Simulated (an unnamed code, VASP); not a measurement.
## AlN in VASP and in the unnamed code

INCAR

```
SYSTEM = AlN
PREC = Accurate
ENCUT = 520
EDIFF = 1E-7
ISMEAR = 0
SIGMA = 0.01
LREAL = .FALSE.
LASPH = .TRUE.
NELM = 100
ALGO = Normal
ISIF = 2
LWAVE = .FALSE.
LCHARG = .FALSE.
NBANDS = 16
```

KPOINTS

```
regular mesh
0
G
  9 9 6
  0 0 0
```

Contents of POSCAR:

```
AlN
1.0
    3.1135756528      0.0000000000      0.0000000000
   -1.5567878264      2.6964356119      0.0000000000
    0.0000000000      0.0000000000      4.9831268775
Al N
2 2
Direct
    0.3333333333      0.6666666667     -0.0442515433
    0.6666666667      0.3333333333      0.4557484567
    0.3333333333      0.6666666667      0.4262515433
    0.6666666667      0.3333333333      0.9262515433
```

Input for the unnamed code:

```yaml
crystal:
  lattice:
    - [3.1135756528, 0.0, 0.0]
    - [-1.5567878264, 2.6964356119, 0.0]
    - [0.0, 0.0, 4.9831268775]
  atoms:
    - { symbol: Al, position: [0.3333333333, 0.6666666667, -0.0442515433] }
    - { symbol: Al, position: [0.6666666667, 0.3333333333, 0.4557484567] }
    - { symbol: "N", position: [0.3333333333, 0.6666666667, 0.4262515433] }
    - { symbol: "N", position: [0.6666666667, 0.3333333333, 0.9262515433] }
basis:
  ecutwfc: 420
  xc_grid: 2
kpoints:
  mp_grid: { grid: [9, 9, 6] }
hamiltonian:
  xc: lda
  pseudopotentials: { kind: paw, paw: { folder: soft_1 } }
scf:
  occupations: { method: fixed }
output:
  forces: true
  stress: true
  eigenvalues: true
  polarization: {}
```

Change from the starting cell: polar distortion scaled by 0.25.

Alike in both runs: task single point; functional LDA; k mesh 9 × 9 × 6; no spin polarisation.

|  | VASP | unnamed code |
| --- | --- | --- |
| version | VASP 6.6.1 | unnamed code |
| potentials or method | VASP PAW LDA potentials, release 64 (Al, N), cutoff 520 eV | scalar-relativistic, plane waves, PAW |
| occupations | gaussian, width 0.01 eV | fixed |
| valence electrons in the cell | 16 | 16 |

The unnamed code gave:

| Property | Result |
| --- | --- |
| gap on the k mesh at the Fermi level (eV) | 2.87 |
| least direct gap on the mesh (eV) | 2.87 |
| pressure (GPa) | 2.4 |
| traceless stress, the component that is largest in VASP (GPa) | -17.01 |
| rms of the force components (eV/Å) | 0.469 |

**Question.** What did VASP give for the same quantities?

**Answer.** gap on the k mesh at the Fermi level (eV): 2.88; least direct gap on the mesh (eV): 2.88; pressure (GPa): 3.1; traceless stress, the component that is largest in VASP (GPa): -17.79; rms of the force components (eV/Å): 0.477.

LDA's correlation is that of Perdew and Zunger in VASP and of Perdew and Wang (1992) in the unnamed code. Atom by atom the forces differ by 0.009 eV/Å (rms over components).

How long it took:

|  | VASP | unnamed code |
| --- | --- | --- |
| wall time | not given | 1.5 s |
| run on | 1 core | 4 threads |
| processor | Intel Xeon Platinum 8488C (Sapphire Rapids) | Intel Xeon Platinum 8488C (Sapphire Rapids) |
| launch command | `mpirun -np 1 vasp_std > vasp.out` | `dft run input.yaml --threads 4 --pin off --max-ram 10240MiB --backend cpu --events-out ev --progress --plain --runs-dir out` |

Each time is that of a single run on a host shared with other jobs, which can slow it. A time includes anything else that the run computed. The unnamed code was a development build. These times show the scale of the cost.
